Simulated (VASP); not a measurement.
Write the native input for VASP 6.6.1 that does the following.

| Property | Result |
| --- | --- |
| Task | single point |
| Functional | PBE |
| Potentials or basis | VASP PAW PBE potentials, release 64 (Tm_3, I), 4f in core |
| Cutoff | 500 eV |
| k mesh | 4 × 4 × 4 |
| Occupations | gaussian, width 0.1 eV |
| Spin | no spin polarisation |
| Dipole correction | no |
| Further INCAR settings | ALGO = Normal; EDIFF = 1e-06; NBANDS = 48 |

The structure of TmI4 lies in POSCAR:

```
TmI4
1.0
    3.7334048168     -7.9469728915      0.0000000000
    3.7334048168      7.9469728915      0.0000000000
    0.0000000000      0.0000000000      6.9082410036
Tm I
2 8
Direct
    0.5000000000      0.5000000000      0.0000000000
    0.0000000000      0.0000000000      0.5000000000
    0.9049803443      0.6808135371      0.1562838987
    0.0950196557      0.3191864629      0.1562838987
    0.1808135371      0.4049803443      0.6562838987
    0.8191864629      0.5950196557      0.6562838987
    0.4049803443      0.1808135371      0.3437161013
    0.5950196557      0.8191864629      0.3437161013
    0.3191864629      0.0950196557      0.8437161013
    0.6808135371      0.9049803443      0.8437161013
```

The cell was generated, and may not be a known phase.

The input as run:

INCAR

```
  PREC = Accurate
  ENCUT = 500
  EDIFF = 1E-6
  ISMEAR = 0
  SIGMA = 0.1
  LREAL = False
  LASPH = True
  NELM = 200
  ALGO = Normal
  ISIF = 2
  LWAVE = False
  LCHARG = True
  GGA = PE
  LELF = True
  LVHAR = True
  NBANDS = 48
  GGA_COMPAT = False
  LMAXMIX = 6
```

KPOINTS

```
regular mesh
0
Gamma
  4 4 4
```

Potentials or basis: VASP PAW PBE potentials, release 64 (Tm_3, I), 4f in core.

Command:

```console
$ cat potpaw_PBE.64/Tm_3/POTCAR potpaw_PBE.64/I/POTCAR > POTCAR
$ mpirun -np 1 vasp_std > vasp.out
```

Results of the run:

```json
{
 "Pressure": "0.4 GPa",
 "Largest force": "0.031 eV/Å",
 "Band gap on the k mesh": "zero (bands 37 and 38 overlap by 1.26 eV)"
}
```

Caveat: spin-orbit coupling is left out, which moves the levels of the heavy elements; the 4f electrons are frozen in the core, so they carry no moment and show no levels; the run has no spin polarisation.

It took 5.3 min on 1 thread of AMD EPYC 9R45 96-Core Processor (Zen 5) (shared host), peak memory 0.63 GiB.
